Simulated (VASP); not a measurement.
A run of VASP 6.6.1:

The input INCAR:

```
ALGO     = Normal         # electronic algorithm
EDIFF    = 1E-6           # SCF threshold, eV
ENCUT    = 520            # plane-wave cutoff, eV
ISIF     = 2              # what is computed and relaxed
ISMEAR   = 0              # smearing method
LASPH    = True           # aspherical terms in the spheres
LCHARG   = True           # write CHGCAR
LELF     = True           # ELF
LREAL    = False          # projectors in reciprocal space
LVHAR    = True         
LWAVE    = False          # write WAVECAR
NBANDS   = 45             # bands
NELM     = 60             # most SCF steps
PREC     = Accurate       # precision mode
SIGMA    = 0.05           # smearing width, eV
```

File KPOINTS:

```
k-points
0
Gamma
  6 6 6
```

Contents of POSCAR:

```
LiNbO3
1.0
    2.4699275221      1.4260133198      4.9893772232
   -2.4699275221      1.4260133198      4.9893772232
    0.0000000000     -2.8520266396      4.9893772232
Li Nb O
2 2 6
Direct
    0.3567148015      0.3567148015      0.3567148015
    0.6432851985      0.6432851985      0.6432851985
    0.1441166009      0.1441166009      0.1441166009
    0.8558833991      0.8558833991      0.8558833991
    0.5602157306      0.9564037440      0.2200140673
    0.2200140673      0.5602157306      0.9564037440
    0.9564037440      0.2200140673      0.5602157306
    0.4397842694      0.0435962560      0.7799859327
    0.7799859327      0.4397842694      0.0435962560
    0.0435962560      0.7799859327      0.4397842694
```

Potentials or basis: VASP PAW LDA potentials, release 64 (Li_sv, Nb_sv, O).

The run is started by

```sh
$ cat potpaw_LDA.64/Li_sv/POTCAR potpaw_LDA.64/Nb_sv/POTCAR potpaw_LDA.64/O/POTCAR > POTCAR
$ mpirun -np 1 vasp_std > vasp.out
```

Hardware: 1 thread of AMD EPYC 7R13 Processor (Zen 3), on a shared host.

Problem. How long does it take, and how much memory?

Solution. Wall time 5.9 min on 1 thread of AMD EPYC 7R13 Processor (Zen 3) (shared host), peak memory 0.31 GiB. Counts: scf iterations 14, k points 40.
